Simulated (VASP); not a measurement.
# Zn15Se16 (a cell with a defect) in VASP: further runs

Runs on Zn15Se16 (a cell with a defect). Level: PBE. Tasks: single point, relaxation of the atoms.

Everything below comes from runs of VASP 6.6.1. Logs are shortened: lines on timing, memory, paths and dates and some standing lists are left out, and cuts for length are marked.

### Step 1. The cell of the first run

The cell holds a defect, 31 atoms: a = 9.928 Å, b = 9.928 Å, c = 9.928 Å, α = 109.47°, β = 109.47°, γ = 109.47°.

### Step 2. Single point, PBE (atoms taken out, then relaxed in part)

INCAR reads:

```
SYSTEM = Zn15Se16
ALGO = Normal
EDIFF = 1E-6
ENCUT = 520
GGA = PE
ISIF = 2
ISMEAR = 0
LASPH = .True.
LCHARG = .False.
LREAL = Auto
LUSENCCL = .False.
LWAVE = .False.
NBANDS = 159
NELM = 80
PREC = Accurate
SIGMA = 0.01
```

KPOINTS reads:

```
Automatic mesh
0
Gamma
  2 2 2
  0.5 0.5 0.5
```

POSCAR reads:

```
Zn15Se16
1.0
   -5.7318403866     -5.7318403866      5.7318403866
    5.7318403866     -5.7318403866     -5.7318403866
    5.7318403866      5.7318403866      5.7318403866
Zn Se
15 16
Direct
    0.0050655294      0.4991551356      0.5003355287
    0.4999712338      0.2548564495      0.2499757122
    0.2494589682      0.2548353702      0.5004615151
   -0.0011148298      0.2487188532      0.7549916189
    0.7493868424      0.4991156059      0.7499101790
    0.4998770032      0.4992000254      0.0055976670
    1.0051001326      0.7496525302      0.2498734982
    0.7494148753     -0.0008690357      0.2499081627
    0.4937157613     -0.0060999821      0.4942033326
    0.2493936577     -0.0008358576      0.7499234614
   -0.0010232005      0.0043628296     -0.0004991208
    0.7544851512      0.2486600816     -0.0006147710
    0.7443360602      0.7435310762      0.4943313782
    0.4938440162      0.7435406161      0.7448025479
    0.2493815989      0.7497206505      0.0055487152
    0.2493814559      0.7423946165      0.2497903187
   -0.0005741845      0.7483165459      0.4990455544
    0.4928400723      0.4992094709      0.2499956814
    0.2494881021      0.4991774692      0.4933192422
    0.0002584514      0.4991983216      0.7506787673
    0.7486493854      0.7492138817      0.7491534493
    0.4985450715      0.7483293951     -0.0001137341
    0.0002944516      0.0000023263      0.2499535900
    0.7502454185      0.2499868236      0.2499072689
    0.4985472520      0.2490699244      0.4990576262
    0.2494033514      0.2500148550      0.7507535576
    0.0058970366      0.2557220059      0.0063893430
    0.7501970099      0.4991667474      0.0007745902
    0.7485800286     -0.0016897676      0.4999223985
    0.4993871563     -0.0017060561      0.7490523584
    0.2494415464      0.0000523781      0.0007824847
```

Potentials or basis: VASP PAW PBE potentials, release 64 (Zn, Se).

Command:

```console
cat potpaw_PBE.64/Zn/POTCAR potpaw_PBE.64/Se/POTCAR > POTCAR
mpirun -np 1 vasp_std > vasp.out
```

OUTCAR:

```text
SYSTEM = Zn15Se16
   EDIFF = 1E-6
   ENCUT = 520
   GGA = PE
   ISIF = 2
   ISMEAR = 0
   LASPH = .True.
   LREAL = Auto
   NELM = 80
   PREC = Accurate

 ion  position               nearest neighbor table
   1  0.005  0.499  0.500-  19 2.45  17 2.50  24 2.50  20 2.50
   2  0.500  0.255  0.250-  18 2.45  25 2.50  31 2.50  24 2.50
   3  0.249  0.255  0.500-  19 2.45  25 2.50  23 2.50  26 2.50
   4  0.999  0.249  0.755-  27 2.45  20 2.50  26 2.50  29 2.50
   5  0.749  0.499  0.750-  28 2.49  25 2.49  20 2.49  21 2.49
   6  0.500  0.499  0.006-  18 2.45  22 2.50  26 2.50  28 2.50
   7  0.005  0.750  0.250-  16 2.45  28 2.50  17 2.50  23 2.50
   8  0.749  0.999  0.250-  22 2.49  29 2.49  23 2.49  24 2.49
   9  0.494  0.994  0.494-  16 2.45  29 2.50  30 2.50  25 2.50
  10  0.249  0.999  0.750-  31 2.49  17 2.49  26 2.49  30 2.49
  11  0.999  0.004  1.000-  27 2.45  23 2.50  31 2.50  21 2.50
  12  0.754  0.249  0.999-  27 2.45  28 2.50  24 2.50  30 2.50
  13  0.744  0.744  0.494-  18 2.45  21 2.50  29 2.50  17 2.50
  14  0.494  0.744  0.745-  19 2.45  21 2.50  30 2.50  22 2.50
  15  0.249  0.750  0.006-  16 2.45  20 2.50  22 2.50  31 2.50
  16  0.249  0.742  0.250-  15 2.45   7 2.45   9 2.45
  17  0.999  0.748  0.499-  10 2.49   1 2.50   7 2.50  13 2.50
  18  0.493  0.499  0.250-  13 2.45   2 2.45   6 2.45
  19  0.249  0.499  0.493-   3 2.45  14 2.45   1 2.45
  20  0.000  0.499  0.751-   5 2.49   4 2.50  15 2.50   1 2.50
  21  0.749  0.749  0.749-   5 2.49  14 2.50  13 2.50  11 2.50
  22  0.499  0.748  1.000-   8 2.49   6 2.50  15 2.50  14 2.50
  23  0.000  0.000  0.250-   8 2.49  11 2.50   3 2.50   7 2.50
  24  0.750  0.250  0.250-   8 2.49   1 2.50  12 2.50   2 2.50
  25  0.499  0.249  0.499-   5 2.49   3 2.50   2 2.50   9 2.50
  26  0.249  0.250  0.751-  10 2.49   4 2.50   6 2.50   3 2.50
  27  0.006  0.256  0.006-  12 2.45   4 2.45  11 2.45
  28  0.750  0.499  0.001-   5 2.49  12 2.50   7 2.50   6 2.50
  29  0.749  0.998  0.500-   8 2.49   9 2.50  13 2.50   4 2.50
  30  0.499  0.998  0.749-  10 2.49  14 2.50   9 2.50  12 2.50
  31  0.249  0.000  0.001-  10 2.49  11 2.50   2 2.50  15 2.50

  LATTYP: Found a body centered cubic cell.
 ALAT       =    11.4636807732

  Lattice vectors:

 A1 = (  -5.7318403866,  -5.7318403866,   5.7318403866)
 A2 = (   5.7318403866,  -5.7318403866,  -5.7318403866)
 A3 = (   5.7318403866,   5.7318403866,   5.7318403866)

Analysis of symmetry for initial positions (statically):
=====================================================================
 Subroutine PRICEL returns:
 Original cell was already a primitive cell.

 Routine SETGRP: Setting up the symmetry group for a
 body centered cubic supercell.

 Subroutine GETGRP returns: Found  1 space group operations
 (whereof  1 operations were pure point group operations)
 out of a pool of 48 trial point group operations.

The static configuration has the point symmetry C_1 .

Analysis of symmetry for dynamics (positions and initial velocities):
=====================================================================
 Subroutine PRICEL returns:
 Original cell was already a primitive cell.

 Routine SETGRP: Setting up the symmetry group for a
 body centered cubic supercell.

 Subroutine GETGRP returns: Found  1 space group operations
 (whereof  1 operations were pure point group operations)
 out of a pool of 48 trial point group operations.

The dynamic configuration has the point symmetry C_1 .

 Subroutine INISYM returns: Found  1 space group operations
 (whereof  1 operations are pure point group operations),
 and found     1 'primitive' translations

----------------------------------------------------------------------------------------

                                     Primitive cell

  volume of cell :     753.2554

  direct lattice vectors                    reciprocal lattice vectors
    -5.731840387 -5.731840387  5.731840387     0.000000000 -0.087232017  0.087232017
     5.731840387 -5.731840387 -5.731840387     0.087232017 -0.087232017  0.000000000
     5.731840387  5.731840387  5.731840387     0.087232017  0.000000000  0.087232017

  length of vectors
     9.927838770  9.927838770  9.927838770     0.123364702  0.123364702  0.123364702

  position of ions in fractional coordinates (direct lattice)
     0.005065529  0.499155136  0.500335529
     0.499971234  0.254856449  0.249975712
     0.249458968  0.254835370  0.500461515
     0.998885170  0.248718853  0.754991619
     0.749386842  0.499115606  0.749910179
     0.499877003  0.499200025  0.005597667
[... 23 lines left out ...]
     0.499387156  0.998293944  0.749052358
     0.249441546  0.000052378  0.000782485

  ion indices of the primitive-cell ions
   primitive index   ion index
                 1           1
                 2           2
                 3           3
                 4           4
                 5           5
                 6           6
[... 23 lines left out ...]
                30          30
                31          31

----------------------------------------------------------------------------------------

 KPOINTS: Automatic mesh

Automatic generation of k-mesh.
 Grid dimensions read from file:
 generate k-points for:    2    2    2

 Generating k-lattice:

  Cartesian coordinates                     Fractional coordinates (reciprocal lattice)
     0.000000000 -0.043616009  0.043616009     0.500000000  0.000000000  0.000000000
     0.043616009 -0.043616009  0.000000000     0.000000000  0.500000000  0.000000000
     0.043616009  0.000000000  0.043616009     0.000000000  0.000000000  0.500000000

  Length of vectors
     0.061682351  0.061682351  0.061682351

  Shift w.r.t. Gamma in fractional coordinates (k-lattice)
     0.500000000  0.500000000  0.500000000

 Subroutine IBZKPT returns following result:
 ===========================================

 Found      4 irreducible k-points:

 Following reciprocal coordinates:
            Coordinates               Weight
  0.250000  0.250000  0.250000      2.000000
 -0.250000  0.250000  0.250000      2.000000
  0.250000 -0.250000  0.250000      2.000000
  0.250000  0.250000 -0.250000      2.000000
   k-points           NKPTS =      4   k-points in BZ     NKDIM =      4   number of bands    NBANDS=    159
   number of dos      NEDOS =    301   number of ions     NIONS =     31
   total plane-waves  NPLWV = 512000
   dimension x,y,z NGX =    80 NGY =   80 NGZ =   80
   dimension x,y,z NGXF=   160 NGYF=  160 NGZF=  160
   ions per type =              15  16
   NGX,Y,Z   is equivalent  to a cutoff of  13.40, 13.40, 13.40 a.u.
   NGXF,Y,Z  is equivalent  to a cutoff of  26.79, 26.79, 26.79 a.u.
 SYSTEM =  Zn15Se16
   PREC   = accura    normal or accurate (medium, high low for compatibility)
   ISTART =      0    job   : 0-new  1-cont  2-samecut
   ICHARG =      2    charge: 1-file 2-atom 10-const
   ISPIN  =      1    spin polarized calculation?
   LNONCOLLINEAR =      F non collinear calculations
   LSORBIT =      F    spin-orbit coupling
   LASPH  =      T    aspherical Exc in radial PAW
   ENCUT  =  520.0 eV  38.22 Ry    6.18 a.u.  18.46 18.46 18.46*2*pi/ulx,y,z
   NELM   =     80;   NELMIN=  2; NELMDL= -5     # of ELM steps
   EDIFF  = 0.1E-05   stopping-criterion for ELM
   LREAL  =      T    real-space projection
   EDIFFG = 0.1E-04   stopping-criterion for IOM
   NSW    =      0    number of steps for IOM
   IBRION =     -1    ionic relax: 0-MD 1-quasi-New 2-CG
   NFREE  =      0    steps in history (QN), initial steepest desc. (CG)
   ISIF   =      2    stress and relaxation
   ISYM   =      2    0-nonsym 1-usesym 2-fastsym
   POTIM  = 0.5000    time-step for ionic-motion
   TEBEG  =    0.0;   TEEND  =   0.0 temperature during run
   PSTRESS=    0.0 pullay stress
   NELECT =     276.0000    total number of electrons
   NUPDOWN=      -1.0000    fix difference up-down
   EMIN   =  10.00;   EMAX   =-10.00  energy-range for DOS
   EFERMI =   0.00;   METHOD = LEGACY
   ISMEAR =     0;   SIGMA  =   0.01  broadening in eV -4-tet -1-fermi 0-gaus
   EFERMI_NEDOS =   21; number of points for ismear=-14 and -15
   IALGO  =     38    algorithm
   IMIX   =      4    mixing-type and parameters
     AMIX     =   0.40;   BMIX     =  1.00
     AMIX_MAG =   1.60;   BMIX_MAG =  1.00
  volume/ion in A,a.u.               =      24.30       163.97
  Fermi-wavevector in a.u.,A,eV,Ry     =   1.171468  2.213754 18.671783  1.372337
  Thomas-Fermi vector in A             =   2.307911
   LORBIT       =      0    0 simple, 1 ext, 2 COOP (PROOUT), +10 PAW based schemes
   GGA     = PE    functional components
   LHFCALC =     F    Hartree Fock is set to
   AEXX    =    0.0000 exact exchange contribution
   IVDW    =     0    specifies the selected vdW correction
   LEPSILON=     F    determine dielectric tensor
   LRPA    =     F    only Hartree local field effects (RPA)
 non-spin polarized calculation
 Gauss-broadening in eV      SIGMA  =   0.01
  energy-cutoff  :      520.00
  volume of cell :      753.26
 maximum number of plane-waves:     20329
 NGX is ok and might be reduce to    80

 number of electron     275.9999814 magnetization

 Free energy of the ion-electron system (eV)
  ---------------------------------------------------
  ext. energy  EPLUGINS =         0.00000000
  ---------------------------------------------------
  free energy    TOTEN  =       -91.95600753 eV

  energy without entropy =      -91.95070993  energy(sigma->0) =      -91.95335873

 E-fermi :   0.9004     XC(G=0):  -9.0418

 val. band max:        0.8938079290   @ k =   0.2500   0.2500  -0.2500
 cond. band min:       0.9378198074   @ k =   0.2500   0.2500   0.2500
 fundamental gap:      0.0440118783
 Fermi energy:         0.9003975646

 k-point     1 :       0.2500    0.2500    0.2500
  band No.  band energies     occupation
      1     -11.5565      2.00000
      2     -11.5564      2.00000
      3     -11.5563      2.00000
      4     -11.4285      2.00000
      5     -11.0766      2.00000
      6     -11.0765      2.00000
[... 142 lines left out ...]
    149       4.9081      0.00000
    150       4.9082      0.00000

 k-point     2 :      -0.2500    0.2500    0.2500
  band No.  band energies     occupation
      1     -11.7363      2.00000
      2     -11.3895      2.00000
      3     -11.3539      2.00000
      4     -11.3538      2.00000
      5     -11.3067      2.00000
      6     -11.1715      2.00000
[... 142 lines left out ...]
    149       5.1329      0.00000
    150       5.2117      0.00000

 k-point     3 :       0.2500   -0.2500    0.2500
  band No.  band energies     occupation
      1     -11.7363      2.00000
      2     -11.3896      2.00000
      3     -11.3539      2.00000
      4     -11.3539      2.00000
      5     -11.3066      2.00000
      6     -11.1715      2.00000
[... 142 lines left out ...]
    149       5.1329      0.00000
    150       5.2120      0.00000

 k-point     4 :       0.2500    0.2500   -0.2500
  band No.  band energies     occupation
      1     -11.7363      2.00000
      2     -11.3895      2.00000
      3     -11.3539      2.00000
      4     -11.3538      2.00000
      5     -11.3067      2.00000
      6     -11.1715      2.00000
[... 142 lines left out ...]
    149       5.1329      0.00000
    150       5.2118      0.00000
 [bands above 150 left out]

------------------------ aborting loop because EDIFF is reached ----------------------------------------

  FORCE on cell =-STRESS in cart. coord.  units (eV):
  Direction    XX          YY          ZZ          XY          YZ          ZX
  --------------------------------------------------------------------------------------
  -------------------------------------------------------------------------------------
  Total       -2.2197653     -2.1998365     -2.1828589      0.0004036      0.0085443     -0.0032264
  in kB       -4.7214499     -4.6790613     -4.6429499      0.0008584      0.0181737     -0.0068626
  external PRESSURE =      -4.6811537 kB  Pullay stress =       0.0000000 kB

 VOLUME and BASIS-vectors are now :
 -----------------------------------------------------------------------------
  energy-cutoff  :      520.00
  volume of cell :      753.26
      direct lattice vectors                 reciprocal lattice vectors
    -5.731840387 -5.731840387  5.731840387     0.000000000 -0.087232017  0.087232017
     5.731840387 -5.731840387 -5.731840387     0.087232017 -0.087232017  0.000000000
     5.731840387  5.731840387  5.731840387     0.087232017  0.000000000  0.087232017

 POSITION                                       TOTAL-FORCE (eV/Angst)
 -----------------------------------------------------------------------------------
      5.69989     -0.02227      0.03580         0.004440     -0.000135     -0.003586
      0.02786     -2.89373      2.83778        -0.003503      0.000361      0.003786
      2.89938     -0.02197      2.83775        -0.003496      0.000160      0.003594
      0.02766     -2.82358      8.62733        -0.004050     -0.007984     -0.003789
      2.86385     -2.85785      5.73288         0.000420     -0.004602     -0.000429
      0.02820     -5.69447      0.03597        -0.004509     -0.007638     -0.004440
[... 23 lines left out ...]
      7.15310     -4.29102      1.43379        -0.016979      0.006663     -0.000598
     -1.42497     -1.42557      1.43394         0.017675      0.006650     -0.000788
 -----------------------------------------------------------------------------------
    total drift:                               -0.024372      0.152817      0.009829

  FREE ENERGIE OF THE ION-ELECTRON SYSTEM (eV)
  ---------------------------------------------------
  free  energy   TOTEN  =       -91.9560075325 eV

  energy  without entropy=      -91.9507099304  energy(sigma->0) =      -91.95335873
```

It took 94 s on 1 × NVIDIA H100 80GB with 1 thread of Intel Xeon 8481C, shared host; peak memory 1.7 GiB.

What came out:

```
Free energy            : -91.9560 eV
Pressure               : -0.5 GPa
Largest force          : 0.024 eV/Å
Band gap on the k mesh : zero (bands 138 and 139 overlap by 0.04 eV)
```

Forces in eV/Å, atoms in the order of the input:
```
Zn   0.004  0.000 -0.004
Zn  -0.004  0.000  0.004
Zn  -0.003  0.000  0.004
Zn  -0.004 -0.008 -0.004
Zn   0.000 -0.005  0.000
Zn  -0.005 -0.008 -0.004
Zn   0.005  0.001 -0.004
Zn   0.000 -0.005  0.000
Zn   0.005 -0.008  0.004
Zn   0.000 -0.005 -0.001
Zn  -0.003  0.000  0.003
Zn   0.004  0.000 -0.004
Zn   0.005 -0.008  0.004
Zn   0.005 -0.007  0.003
Zn  -0.005 -0.008 -0.005
Se  -0.008  0.009  0.011
Se  -0.017  0.005  0.001
Se   0.010  0.010 -0.009
Se  -0.012 -0.013 -0.013
Se  -0.001  0.007  0.016
Se  -0.003  0.008 -0.017
Se   0.000  0.016  0.002
Se   0.000 -0.010  0.000
Se  -0.002 -0.009  0.001
Se   0.000  0.006 -0.016
Se   0.017  0.009  0.000
Se   0.015 -0.013  0.014
Se  -0.002  0.007  0.016
Se  -0.002  0.016  0.000
Se  -0.017  0.007 -0.001
Se   0.018  0.007 -0.001
```

Caveat: the k points lie up to 0.39 Å⁻¹ apart; the cell differs from its parent crystal (atoms taken out, then relaxed in part).

(Continued in part 2 of 2.)

The gap in the log of VASP goes by the Fermi energy; the results here count the filled bands.